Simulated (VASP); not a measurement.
HfB2:

```
Hf B
1.0
     3.13268    0.00000    0.00000
    -1.56634    2.71298    0.00000
     0.00000    0.00000    3.47921
Hf B
1 2
Cartesian
  0.0000 0.0000 0.0000
  0.0000 1.8087 1.7396
  1.5663 0.9043 1.7396
```

- Program: VASP 6.6.1
- Task: relaxation of cell and atoms
- Functional: LDA
- Potentials or basis: VASP PAW LDA potentials, release 64 (Hf_pv, B)
- Cutoff: 500 eV
- k mesh: 9 × 9 × 6
- Occupations: gaussian, width 0.1 eV
- Spin: no spin polarisation

At the start: pressure -8.4 GPa; volume 9.86 Å³/atom.

Question: How do energy, volume and symmetry change on relaxing?

Answer: Over 5 steps the energy falls by 8.9 meV/atom and the volume is 9.53 Å³/atom (-3.3 %); space group P6/mmm (No. 191, to 0.1 Å) before and after.

The path:
```csv
step,energy change (eV),largest force (eV/Å),pressure (GPa),volume (Å³)
1,0.0000,0.0000,-8.44,29.57
2,0.0215,0.0000,13.12,27.40
3,-0.0260,0.0000,-0.01,28.62
4,-0.0260,0.0000,0.16,28.61
5,-0.0266,0.0000,0.10,28.60
```

Final structure:
```yaml
crystal:
  lattice:
    - [3.10546, 0.00000, 0.00000]
    - [-1.55273, 2.68941, 0.00000]
    - [0.00000, 0.00000, 3.42486]
  atoms:
    - { symbol: Hf, position: [0.00000, 0.00000, 0.00000] }
    - { symbol: B, position: [0.33333, 0.66667, 0.50000] }
    - { symbol: B, position: [0.66667, 0.33333, 0.50000] }
```

Timing: the LDA cell relaxation behind this (3 atoms in its input) needed 32 s of wall time on one MPI rank of Intel Xeon 8481C. Command: `mpirun -np 1 vasp_std > vasp.out`. The host was shared, so the time is rough.
